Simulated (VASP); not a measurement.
A run of VASP 6.6.1:

INCAR

```
SYSTEM = Ti3H
PREC = Accurate
ENCUT = 520
EDIFF = 1E-6
ISMEAR = 0
SIGMA = 0.1
LREAL = .False.
LASPH = .True.
NELM = 100
ALGO = Normal
ISIF = 2
LWAVE = .False.
LCHARG = .False.
LDIPOL = .True.
IDIPOL = 3
DIPOL = 0.5 0.5 0.351
GGA = PE
IBRION = 2
NSW = 36
EDIFFG = -0.025
```

KPOINTS

```
regular mesh
0
Gamma
  9 9 1
  0 0 0
```

File POSCAR:

```
Ti3H
1.0
    2.9075446922      0.0000000000      0.0000000000
    0.0000000000      2.9075446922      0.0000000000
    0.0000000000      0.0000000000     19.3059825228
Ti H
3 1
Selective dynamics
Direct
    0.5000000000      0.5000000000      0.2071896623  F F F
    0.0000000000      0.0000000000      0.3057583538  F F F
    0.5000000000      0.5000000000      0.4043297208  F F F
    0.6666666667      0.6666666667      0.4879341801  F F T
```

Potentials or basis: VASP PAW PBE potentials, release 64 (Ti_sv, H).

The run is started by

```console
$ cat potpaw_PBE.64/Ti_sv/POTCAR potpaw_PBE.64/H/POTCAR > POTCAR
$ mpirun -np 1 vasp_std > vasp.out
```

Hardware: 1 thread of Intel(R) Xeon(R) Processor (Emerald Rapids) (shared host).

Q: How long does it take, and how much memory?

A: It took 3.7 min on 1 thread of Intel(R) Xeon(R) Processor (Emerald Rapids) (shared host), peak memory 0.32 GiB. Counts: scf iterations 40, k points 25, ion steps 3.
